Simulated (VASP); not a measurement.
# AlP (F-43m) in VASP: G0W0 quasiparticle levels with PBE

Aim: the G0W0 quasiparticle levels of AlP with PBE.

All numbers are computed with VASP 6.6.1; they aren't measurements. Logs are shortened: lines on timing, memory, paths and dates and some standing lists are left out, and cuts for length are marked.

## Step 1: The cell of the first run

Symmetry: F-43m, No. 216, cubic system. Conventional cell: a = 5.479 Å, b = 5.479 Å, c = 5.479 Å, α = 90.00°, β = 90.00°, γ = 90.00°. Within 3.1 Å of Al (site symmetry -43m) lie 4 P at 2.37 Å. P (site symmetry -43m) has 4 Al at 2.37 Å within 3.1 Å.

## Step 2: G0W0 quasiparticle levels, PBE

The input, POSCAR:

```
AlP
1.0
    0.0000000000      2.7392607921      2.7392607921
    2.7392607921      0.0000000000      2.7392607921
    2.7392607921      2.7392607921      0.0000000000
Al P
1 1
Direct
    0.0000000000      0.0000000000      0.0000000000
    0.2500000000      0.2500000000      0.2500000000
```

The input, INCAR.step1:

```
SYSTEM = AlP
PREC     = Accurate       ! precision mode
ENCUT    = 500            ! plane-wave cutoff, eV
EDIFF    = 1E-8           ! SCF threshold, eV
ISMEAR   = 0              ! smearing method
SIGMA    = 0.01           ! smearing width, eV
LREAL    = .False.        ! projectors in reciprocal space
LASPH    = .True.         ! aspherical terms in the spheres
NELM     = 80             ! most SCF steps
ALGO     = Normal         ! electronic algorithm
LWAVE    = .True.         ! write WAVECAR
LCHARG   = .False.        ! write CHGCAR
GGA      = PE             ! functional
```

The input, INCAR.step2:

```
SYSTEM = AlP
PREC     = Accurate       ! precision mode
ENCUT    = 500            ! plane-wave cutoff, eV
EDIFF    = 1E-8           ! SCF threshold, eV
ISMEAR   = 0              ! smearing method
SIGMA    = 0.01           ! smearing width, eV
LREAL    = .False.        ! projectors in reciprocal space
LASPH    = .True.         ! aspherical terms in the spheres
NELM     = 1              ! most SCF steps
ALGO     = Exact          ! electronic algorithm
LWAVE    = .True.         ! write WAVECAR
LCHARG   = .False.        ! write CHGCAR
GGA      = PE             ! functional
NBANDS   = 58             ! bands
LOPTICS  = .True.         ! frequency-dependent dielectric function
ISTART   = 1
```

The input, INCAR.step3:

```
SYSTEM = AlP
PREC     = Accurate       ! precision mode
ENCUT    = 500            ! plane-wave cutoff, eV
EDIFF    = 1E-8           ! SCF threshold, eV
ISMEAR   = 0              ! smearing method
SIGMA    = 0.01           ! smearing width, eV
LREAL    = .False.        ! projectors in reciprocal space
LASPH    = .True.         ! aspherical terms in the spheres
ALGO     = EVGW0          ! electronic algorithm
LWAVE    = .False.        ! write WAVECAR
LCHARG   = .False.        ! write CHGCAR
GGA      = PE             ! functional
NELMGW   = 1            
NBANDS   = 58             ! bands
ENCUTGW  = 150.0          ! cutoff of the response function
NOMEGA   = 48             ! frequency points
PRECFOCK = Fast         
ISTART   = 1            
NBANDSGW = 12
```

The input, KPOINTS:

```
regular mesh
0
Gamma
  8 8 8
  0 0 0
```

Potentials or basis: VASP PAW PBE potentials, release 64 (Al_GW, P_GW).

Started as:

```console
$ cat potpaw_PBE.64/Al_GW/POTCAR potpaw_PBE.64/P_GW/POTCAR > POTCAR
$ cp INCAR.step1 INCAR
$ mpirun -np 1 vasp_std > vasp.out
$ cp INCAR.step2 INCAR
$ mpirun -np 1 vasp_std > vasp.out
$ cp INCAR.step3 INCAR
$ mpirun -np 1 vasp_std > vasp.out
```

OUTCAR:

```text
SYSTEM = AlP
   PREC = Accurate
   ENCUT = 500
   EDIFF = 1E-8
   ISMEAR = 0
   LREAL = .False.
   LASPH = .True.
   GGA = PE
   NELMGW = 1
   ENCUTGW = 150.0
   PRECFOCK = Fast
   ISTART = 1

 ion  position               nearest neighbor table
   1  0.000  0.000  0.000-   2 2.37   2 2.37   2 2.37   2 2.37
   2  0.250  0.250  0.250-   1 2.37   1 2.37   1 2.37   1 2.37

  LATTYP: Found a face centered cubic cell.
 ALAT       =     5.4785215842

  Lattice vectors:

 A1 = (   0.0000000000,   2.7392607921,   2.7392607921)
 A2 = (   2.7392607921,   0.0000000000,   2.7392607921)
 A3 = (   2.7392607921,   2.7392607921,   0.0000000000)

Analysis of symmetry for initial positions (statically):
=====================================================================
 Subroutine PRICEL returns:
 Original cell was already a primitive cell.

 Routine SETGRP: Setting up the symmetry group for a
 face centered cubic supercell.

 Subroutine GETGRP returns: Found 24 space group operations
 (whereof 24 operations were pure point group operations)
 out of a pool of 48 trial point group operations.

The static configuration has the point symmetry T_d .

Analysis of symmetry for dynamics (positions and initial velocities):
=====================================================================
 Subroutine PRICEL returns:
 Original cell was already a primitive cell.

 Routine SETGRP: Setting up the symmetry group for a
 face centered cubic supercell.

 Subroutine GETGRP returns: Found 24 space group operations
 (whereof 24 operations were pure point group operations)
 out of a pool of 48 trial point group operations.

The dynamic configuration has the point symmetry T_d .

 Subroutine INISYM returns: Found 24 space group operations
 (whereof 24 operations are pure point group operations),
 and found     1 'primitive' translations

----------------------------------------------------------------------------------------

                                     Primitive cell

  volume of cell :      41.1084

  direct lattice vectors                    reciprocal lattice vectors
     0.000000000  2.739260792  2.739260792    -0.182530996  0.182530996  0.182530996
     2.739260792  0.000000000  2.739260792     0.182530996 -0.182530996  0.182530996
     2.739260792  2.739260792  0.000000000     0.182530996  0.182530996 -0.182530996

  length of vectors
     3.873899763  3.873899763  3.873899763     0.316152959  0.316152959  0.316152959

  position of ions in fractional coordinates (direct lattice)
     0.000000000  0.000000000  0.000000000
     0.250000000  0.250000000  0.250000000

  ion indices of the primitive-cell ions
   primitive index   ion index
                 1           1
                 2           2

----------------------------------------------------------------------------------------

 KPOINTS: regular mesh

Automatic generation of k-mesh.
 Grid dimensions read from file:
 generate k-points for:    8    8    8

 Generating k-lattice:

  Cartesian coordinates                     Fractional coordinates (reciprocal lattice)
    -0.022816374  0.022816374  0.022816374     0.125000000  0.000000000  0.000000000
     0.022816374 -0.022816374  0.022816374     0.000000000  0.125000000  0.000000000
     0.022816374  0.022816374 -0.022816374     0.000000000  0.000000000  0.125000000

  Length of vectors
     0.039519120  0.039519120  0.039519120

  Shift w.r.t. Gamma in fractional coordinates (k-lattice)
     0.000000000  0.000000000  0.000000000

 Subroutine IBZKPT returns following result:
 ===========================================

 Found     29 irreducible k-points:

 Following reciprocal coordinates:
            Coordinates               Weight
  0.000000  0.000000  0.000000      1.000000
  0.125000  0.000000  0.000000      8.000000
  0.250000  0.000000  0.000000      8.000000
  0.375000  0.000000  0.000000      8.000000
  0.500000  0.000000  0.000000      4.000000
  0.125000  0.125000  0.000000      6.000000
[... 16 lines left out ...]
  0.500000  0.250000  0.125000     48.000000
 -0.375000  0.250000  0.125000     24.000000
 [... further k-points ...]
   k-points           NKPTS =     29   k-points in BZ     NKDIM =    512   number of bands    NBANDS=     58
   number of dos      NEDOS =    301   number of ions     NIONS =      2
   total plane-waves  NPLWV =  21952
   dimension x,y,z NGX =    28 NGY =   28 NGZ =   28
   dimension x,y,z NGXF=    56 NGYF=   56 NGZF=   56
   ions per type =               1   1
   NGX,Y,Z   is equivalent  to a cutoff of  12.02, 12.02, 12.02 a.u.
   NGXF,Y,Z  is equivalent  to a cutoff of  24.03, 24.03, 24.03 a.u.
 SYSTEM =  AlP
   PREC   = accura    normal or accurate (medium, high low for compatibility)
   ISTART =      1    job   : 0-new  1-cont  2-samecut
   ICHARG =      0    charge: 1-file 2-atom 10-const
   ISPIN  =      1    spin polarized calculation?
   LNONCOLLINEAR =      F non collinear calculations
   LSORBIT =      F    spin-orbit coupling
   LASPH  =      T    aspherical Exc in radial PAW
   ENCUT  =  500.0 eV  36.75 Ry    6.06 a.u.   7.06  7.06  7.06*2*pi/ulx,y,z
   NELM   =     60;   NELMIN=  2; NELMDL=  0     # of ELM steps
   EDIFF  = 0.1E-07   stopping-criterion for ELM
   LREAL  =      F    real-space projection
   EDIFFG = 0.1E-06   stopping-criterion for IOM
   NSW    =      0    number of steps for IOM
   IBRION =     -1    ionic relax: 0-MD 1-quasi-New 2-CG
   NFREE  =      0    steps in history (QN), initial steepest desc. (CG)
   ISIF   =      0    stress and relaxation
   ISYM   =      3    0-nonsym 1-usesym 2-fastsym
   POTIM  = 0.5000    time-step for ionic-motion
   TEBEG  =    0.0;   TEEND  =   0.0 temperature during run
   PSTRESS=    0.0 pullay stress
   NELECT =       8.0000    total number of electrons
   NUPDOWN=      -1.0000    fix difference up-down
   EMIN   =  10.00;   EMAX   =-10.00  energy-range for DOS
   EFERMI =   0.00;   METHOD = LEGACY
   ISMEAR =     0;   SIGMA  =   0.01  broadening in eV -4-tet -1-fermi 0-gaus
   EFERMI_NEDOS =   21; number of points for ismear=-14 and -15
   IALGO  =     38    algorithm
   IMIX   =      4    mixing-type and parameters
     AMIX     =   0.40;   BMIX     =  1.00
     AMIX_MAG =   1.60;   BMIX_MAG =  1.00
  volume/ion in A,a.u.               =      20.55       138.71
  Fermi-wavevector in a.u.,A,eV,Ry     =   0.948698  1.792780 12.245630  0.900028
  Thomas-Fermi vector in A             =   2.076911
   LORBIT       =      0    0 simple, 1 ext, 2 COOP (PROOUT), +10 PAW based schemes
   GGA     = PE    functional components
   LHFCALC =     T    Hartree Fock is set to
   PRECFOCK=fast      Normal, Fast or Accurate (Low or Medium for compatibility)
   ENCUT4O =  -1.0   cutoff for four orbital integrals eV
   NKREDX  =     1    reduce k-point grid by
   NKREDY  =     1    reduce k-point grid by
   NKREDZ  =     1    reduce k-point grid by
   AEXX    =    1.0000 exact exchange contribution
   HFSCREEN=    0.0000 screening length (either q_TF or 0.3 A-1)
   HFSCREENC=   0.0000 screening length for correlation (either q_TF or 0.3 A-1)
   ENCUTFOCK=  -1.0 apply spherical cutoff to Coloumb kernel
   IVDW    =     0    specifies the selected vdW correction
   LEPSILON=     F    determine dielectric tensor
   LRPA    =     F    only Hartree local field effects (RPA)
   LRPAFORCE           =     F    calculate RPA forces
   ENCUTGW             = 150.0    cutoff for response function in eV
   ENCUTGWSOFT         = 120.0    soft cutoff for Coulomb kernel in GW response function in eV
   ENCUTLF             =  -1.0    cutoff for local field effects
   NELMGW              =     1    number of iterations in solving QP/BSE equation
   NELMHF              =     1    number of iterations in the inner HF iteration
   NKREDLFX            =     1    NKREDLFY  =   1   NKREDLFZ  =   1
 non-spin polarized calculation
 Gauss-broadening in eV      SIGMA  =   0.01
  energy-cutoff  :      500.00
  volume of cell :       41.11
 maximum number of plane-waves:      1056
  NGX = 16; NGY = 16; NGZ = 16
   NGX = 15   NGY = 15   NGZ = 15
 maximum number of plane-waves:       176

 QP shifts <psi_nk| G(iteration)W_0 |psi_nk>: iteration 1
 for sc-GW calculations column KS-energies equals QP-energies in previous step
 and V_xc(KS)=  KS-energies - (<T + V_ion + V_H > + <T+V_H+V_ion>^1  + <V_x>^1)

 k-point   1 :       0.0000    0.0000    0.0000
  band No.  KS-energies  QP-energies   sigma(KS)   V_xc(KS)     V^pw_x(r,r')   Z            occupation Imag(sigma)

      1      -7.6707      -8.1104     -11.7333     -11.0663     -18.3927       0.6592       2.0000       1.2500
      2       3.7792       3.3313     -12.5263     -11.9360     -13.8838       0.7587       2.0000       0.0510
      3       3.7792       3.3313     -12.5263     -11.9360     -13.8838       0.7587       2.0000       0.0510
      4       3.7792       3.3313     -12.5263     -11.9360     -13.8838       0.7587       2.0000       0.0510
      5       6.9921       7.4392      -9.5550     -10.1344      -5.7431       0.7716       0.0000      -0.0765
      6       8.3239       8.8287      -8.9660      -9.6289      -4.9177       0.7616       0.0000      -0.0902
      7       8.3239       8.8287      -8.9660      -9.6289      -4.9177       0.7616       0.0000      -0.0902
      8       8.3239       8.8287      -8.9660      -9.6289      -4.9177       0.7616       0.0000      -0.0902
      9      12.5799      13.1620      -9.1174      -9.8990      -4.1549       0.7448       0.0000      -0.2163
     10      12.5799      13.1620      -9.1174      -9.8990      -4.1549       0.7448       0.0000      -0.2163
     11      14.0027      14.1223      -7.6076      -7.7654      -2.3108       0.7574       0.0000      -0.3533
     12      16.0064      16.1422      -7.8296      -8.0100      -2.1039       0.7529       0.0000      -0.6141

 k-point   2 :       0.1250    0.0000    0.0000
  band No.  KS-energies  QP-energies   sigma(KS)   V_xc(KS)     V^pw_x(r,r')   Z            occupation Imag(sigma)

      1      -7.5004      -7.9356     -11.7694     -11.1123     -18.3686       0.6625       2.0000       1.2229
      2       2.5590       2.0686     -11.9940     -11.3390     -13.6524       0.7488       2.0000       0.0643
      3       3.6324       3.1763     -12.4496     -11.8473     -13.8450       0.7573       2.0000       0.0520
      4       3.6324       3.1763     -12.4496     -11.8473     -13.8450       0.7573       2.0000       0.0520
      5       7.4292       7.8931      -9.3702      -9.9743      -5.5082       0.7678       0.0000      -0.0800
      6       8.6042       9.1143      -9.0405      -9.7134      -4.8999       0.7579       0.0000      -0.0958
      7       8.6042       9.1143      -9.0405      -9.7134      -4.8999       0.7579       0.0000      -0.0958
      8       8.8267       9.3034      -9.4986     -10.1286      -5.3624       0.7567       0.0000      -0.0990
      9      12.1014      12.6079      -8.8462      -9.5243      -3.9668       0.7471       0.0000      -0.2043
     10      12.1014      12.6079      -8.8462      -9.5243      -3.9668       0.7471       0.0000      -0.2043
     11      14.6433      14.7532      -7.6663      -7.8119      -2.2261       0.7547       0.0000      -0.4145
     12      15.5473      15.6601      -7.7685      -7.9177      -2.1618       0.7562       0.0000      -0.5242
[... 324 lines left out ...]
      1      -6.0289      -6.4147     -12.2688     -11.7036     -18.3475       0.6826       2.0000       0.9731
      2      -0.8026      -1.3779     -11.2798     -10.4588     -14.4740       0.7007       2.0000       0.1942
      3       1.3426       0.7700     -11.4684     -10.6896     -13.6165       0.7353       2.0000       0.0870
      4       2.4960       1.9702     -11.9187     -11.2153     -13.6526       0.7475       2.0000       0.0637
      5       7.7228       8.1145      -8.9136      -9.4242      -4.9983       0.7671       0.0000      -0.0864
      6       8.5562       8.9884      -8.9271      -9.4939      -4.8047       0.7626       0.0000      -0.0966
      7       9.7887      10.2570      -9.1558      -9.7821      -4.6423       0.7476       0.0000      -0.1292
      8      10.8521      11.3368      -9.2683      -9.9228      -4.4769       0.7406       0.0000      -0.1693
      9      13.2031      13.6732      -9.4528     -10.0925      -4.0748       0.7350       0.0000      -0.3215
     10      15.0551      15.4061      -8.8839      -9.3636      -2.9943       0.7317       0.0000      -0.5017
     11      16.5198      16.9053      -8.9389      -9.4561      -3.1402       0.7454       0.0000      -0.5929
     12      17.2291      17.6408      -9.2669      -9.8239      -3.1728       0.7391       0.0000      -0.6862

 k-point  24 :      -0.3750    0.2500    0.1250
  band No.  KS-energies  QP-energies   sigma(KS)   V_xc(KS)     V^pw_x(r,r')   Z            occupation Imag(sigma)

      1      -5.7087      -6.0764     -12.4659     -11.9283     -18.4397       0.6840       2.0000       0.9182
      2      -1.3533      -1.9453     -11.0067     -10.1569     -14.4453       0.6966       2.0000       0.2397
      3       1.2079       0.6364     -11.4694     -10.6875     -13.6765       0.7309       2.0000       0.0909
      4       2.3112       1.7735     -11.8365     -11.1148     -13.6313       0.7451       2.0000       0.0663
      5       7.7185       8.1156      -8.9679      -9.4853      -5.0608       0.7674       0.0000      -0.0861
      6       8.2967       8.7051      -8.7952      -9.3279      -4.7427       0.7667       0.0000      -0.0923
      7      10.6306      11.1468      -9.3864     -10.0833      -4.6284       0.7407       0.0000      -0.1621
      8      11.4438      11.9094      -9.4592     -10.0905      -4.5514       0.7376       0.0000      -0.1977
      9      12.7255      13.1347      -8.9491      -9.5085      -3.5240       0.7315       0.0000      -0.3003
     10      15.1859      15.5056      -8.8488      -9.2821      -3.0855       0.7379       0.0000      -0.4993
     11      16.4053      16.9211      -9.5882     -10.2892      -3.5884       0.7359       0.0000      -0.6118
     12      17.1315      17.3846      -8.4676      -8.8065      -2.5845       0.7468       0.0000      -0.6415

 [... further k-points ...]
```

Wall time 15 min (1 thread of Intel Xeon Platinum 8259CL at 2.50GHz (Skylake/Cascade Lake), shared host); peak memory 1 GiB.

Results:

- Band gap on the k mesh, mean-field level: 1.60 eV, indirect (least direct gap 3.21 eV)
- Quasiparticle gap: 2.26 eV
- Least direct quasiparticle gap: 4.11 eV

Caveat: bands, screening cutoff and mesh are small and nothing is extrapolated, so the quasiparticle values aren't converged. A k mesh can miss the band edges.
